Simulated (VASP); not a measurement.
# SiC in VASP: a series of runs, part 2 of 2

VASP 6.6.1. Earlier steps stand in the parts before.

**3. Relaxation of cell and atoms, PBE, target pressure 130 GPa, at which the enthalpy is minimised**

This run uses another cell than the first one, of 6.34 Å³/atom.

INCAR reads:

```
SYSTEM = SiC
ALGO = Normal
EDIFF = 1E-7
EDIFFG = -0.01
ENCUT = 600
GGA = PE
GGA_COMPAT = .FALSE.
IBRION = 2
ISIF = 3
ISMEAR = 0
LASPH = .TRUE.
LCHARG = .FALSE.
LREAL = .FALSE.
LWAVE = .FALSE.
NELM = 120
NELMIN = 4
NSW = 80
PREC = Accurate
PSTRESS = 1300.0
SIGMA = 0.1
```

KPOINTS reads:

```
k-points
0
G
  14 14 14
  0 0 0
```

POSCAR reads:

```
SiC
1.0
   -1.8338491444      1.3170229567      1.3121100081
    1.8338491444     -1.3170229567      1.3121100081
    1.8338491444      1.3170229567     -1.3121100081
Si C
1 1
Selective dynamics
Direct
    0.0000000000      0.0000000000      0.0000000000  F F F
    0.9750000000      0.4750000000      0.5000000000  F F F
```

Potentials or basis: VASP PAW PBE potentials, release 64 (Si, C).

Started as:

```bash
cat potpaw_PBE.64/Si/POTCAR potpaw_PBE.64/C/POTCAR > POTCAR
mpirun -np 1 vasp_std > vasp.out
```

OUTCAR:

```text
SYSTEM = SiC
   EDIFF = 1E-7
   EDIFFG = -0.01
   ENCUT = 600
   GGA = PE
   IBRION = 2
   ISIF = 3
   ISMEAR = 0
   LASPH = .TRUE.
   LREAL = .FALSE.
   NELM = 120
   NELMIN = 4
   NSW = 80
   PREC = Accurate
   PSTRESS = 1300.0

 ion  position               nearest neighbor table
   1  0.000  0.000  0.000-   2 1.81   2 1.81   2 1.84   2 1.84   2 1.91   2 1.91
   2  0.975  0.475  0.500-   1 1.81   1 1.81   1 1.84   1 1.84   1 1.91   1 1.91

  LATTYP: Found a body centered orthorhombic cell.
 ALAT       =     2.6242200162
 B/A-ratio  =     1.0037443115
 C/A-ratio  =     1.3976336840

  Lattice vectors:

 A1 = (  -1.8338491444,   1.3170229567,  -1.3121100081)
 A2 = (  -1.8338491444,  -1.3170229567,   1.3121100081)
 A3 = (   1.8338491444,   1.3170229567,   1.3121100081)

Analysis of symmetry for initial positions (statically):
=====================================================================
 Subroutine PRICEL returns:
 Original cell was already a primitive cell.

 Routine SETGRP: Setting up the symmetry group for a
 body centered orthorhombic supercell.

 Subroutine GETGRP returns: Found  4 space group operations
 (whereof  4 operations were pure point group operations)
 out of a pool of  8 trial point group operations.

The static configuration has the point symmetry C_2v.

Analysis of symmetry for dynamics (positions and initial velocities):
=====================================================================
 Subroutine PRICEL returns:
 Original cell was already a primitive cell.

 Routine SETGRP: Setting up the symmetry group for a
 body centered orthorhombic supercell.

 Subroutine GETGRP returns: Found  4 space group operations
 (whereof  4 operations were pure point group operations)
 out of a pool of  8 trial point group operations.

The dynamic configuration has the point symmetry C_2v.

Analysis of constrained symmetry for selective dynamics:
=====================================================================
[... 144 lines left out ...]
  energy-cutoff  :      600.00
  volume of cell :       12.68
 maximum number of plane-waves:       444
 NGX is ok and might be reduce to    24

--------------------------------------- Ionic step        1  -------------------------------------------

 number of electron       8.0000000 magnetization

 Free energy of the ion-electron system (eV)
  ---------------------------------------------------
  ext. energy  EPLUGINS =         0.00000000
  ---------------------------------------------------
  free energy    TOTEN  =       -12.31883188 eV

  energy without entropy =      -12.31883188  energy(sigma->0) =      -12.31883188

------------------------ aborting loop because EDIFF is reached ----------------------------------------

  FORCE on cell =-STRESS in cart. coord.  units (eV):
  Direction    XX          YY          ZZ          XY          YZ          ZX
  --------------------------------------------------------------------------------------
  -------------------------------------------------------------------------------------
  Total       10.4508087      9.4360621      9.7047655      0.0000000      0.0000000      0.0000000
  in kB     1320.9101892   1192.6532156   1226.6154666      0.0000000      0.0000000      0.0000000
  external PRESSURE =     -53.2737095 kB  Pullay stress =    1300.0000000 kB
[... 139 lines left out ...]
--------------------------------------- Ionic step        5  -------------------------------------------

 number of electron       8.0000000 magnetization

 Free energy of the ion-electron system (eV)
  ---------------------------------------------------
  ext. energy  EPLUGINS =         0.00000000
  ---------------------------------------------------
  free energy    TOTEN  =       -12.24624259 eV

  energy without entropy =      -12.24624259  energy(sigma->0) =      -12.24624259

 E-fermi :  17.5331     XC(G=0): -13.9891

 val. band max:       17.1644120928   @ k =   0.0000   0.0000   0.0000
 cond. band min:      18.2037991124   @ k =   0.5000   0.5000   0.5000
 fundamental gap:      1.0393870197
 Fermi energy:        17.5330660480

 k-point     1 :       0.0000    0.0000    0.0000
  band No.  band energies     occupation
      1      -4.8533      2.00000
      2      17.0971      2.00000
      3      17.1051      2.00000
      4      17.1644      2.00000
      5      26.0843      0.00000
      6      26.1429      0.00000
      7      26.1725      0.00000
      8      30.0924      0.00000
[... 243 lines left out ...]
 k-point    24 :       0.0714    0.1429   -0.0000
  band No.  band energies     occupation
      1      -3.6698      2.00000
      2      12.7817      2.00000
      3      15.5702      2.00000
      4      16.3332      2.00000
      5      24.6416      0.00000
      6      26.0718      0.00000
      7      27.8846      0.00000
      8      28.3801      0.00000

 [... further k-points ...]

------------------------ aborting loop because EDIFF is reached ----------------------------------------

  FORCE on cell =-STRESS in cart. coord.  units (eV):
  Direction    XX          YY          ZZ          XY          YZ          ZX
  --------------------------------------------------------------------------------------
  -------------------------------------------------------------------------------------
  Total       10.2082307     10.2024767     10.1932558      0.0000000      0.0000000      0.0000000
  in kB     1300.0367722   1299.3039813   1298.1296847      0.0000000      0.0000000      0.0000000
  external PRESSURE =      -0.8431872 kB  Pullay stress =    1300.0000000 kB
[... 21 lines left out ...]
  energy  without entropy=      -12.2462425941  energy(sigma->0) =      -12.24624259

  enthalpy is  TOTEN    =        -2.0383006150 eV   P V=       10.2079419791

 reached required accuracy - stopping structural energy minimisation
```

CONTCAR:

```text
SiC
   1.00000000000000
    -1.8416248099358035    1.3074147964715994    1.3062637618855599
     1.8416248099358035   -1.3074147964715994    1.3062637618855599
     1.8416248099358035    1.3074147964715994   -1.3062637618855599
  Si              C
     1     1
Selective dynamics
Direct
     0.0000000000000000    0.0000000000000000    0.0000000000000000   F   F   F
     0.9750000000000014    0.4750000000000014    0.5000000000000000   F   F   F

  0.00000000E+00  0.00000000E+00  0.00000000E+00
  0.00000000E+00  0.00000000E+00  0.00000000E+00
```

It took 86 s on 1 thread of Intel Xeon 8259CL, shared host; peak memory 0.19 GiB.

What came out:

```
Free energy                                                : -12.2462 eV
Relaxed volume                                             : 6.29 Å³/atom
Relaxed cell                                               : a = 2.609 Å, b = 2.609 Å, c = 2.609 Å, α = 90.20°, β = 119.85°, γ = 119.91°
Space group after relaxing (to 0.1 Å)                      : Imm2 (No. 44)
Energy change on relaxing (the run minimises the enthalpy) : +36.3 meV/atom
Ionic steps                                                : 5
Pressure after relaxing                                    : 129.9 GPa
Band gap on the k mesh                                     : 1.04 eV (least direct gap 6.56 eV)
```

Stress tensor (GPa, compression positive):
```
130.00   0.00   0.00
  0.00 129.93   0.00
  0.00   0.00 129.81
```

Step by step:
| step | energy change (eV) | largest force on free atoms (eV/Å) | pressure (GPa) | volume (Å³) |
| --- | --- | --- | --- | --- |
| 1 | 0.0000 | 0.0000 | 124.67 | 12.68 |
| 2 | 0.3267 | 0.0000 | 147.36 | 12.29 |
| 3 | 0.0977 | 0.0000 | 131.68 | 12.55 |
| 4 | 0.0386 | 0.0000 | 127.48 | 12.62 |
| 5 | 0.0726 | 0.0000 | 129.92 | 12.58 |

Final structure:
```cif
data_structure
_symmetry_space_group_name_H-M 'P 1'
_symmetry_Int_Tables_number 1
_cell_length_a 2.6091
_cell_length_b 2.6091
_cell_length_c 2.6091
_cell_angle_alpha 90.203
_cell_angle_beta 119.854
_cell_angle_gamma 119.912
_cell_volume 12.58
loop_
_atom_site_label
_atom_site_type_symbol
_atom_site_fract_x
_atom_site_fract_y
_atom_site_fract_z
_atom_site_occupancy
Si1 Si 0.00000 0.00000 0.00000 1
C1 C 0.97500 0.47500 0.50000 1
```

Caveat: the cell is relaxed towards a set pressure, so the run minimises the enthalpy, not the energy. A k mesh can miss the band edges.
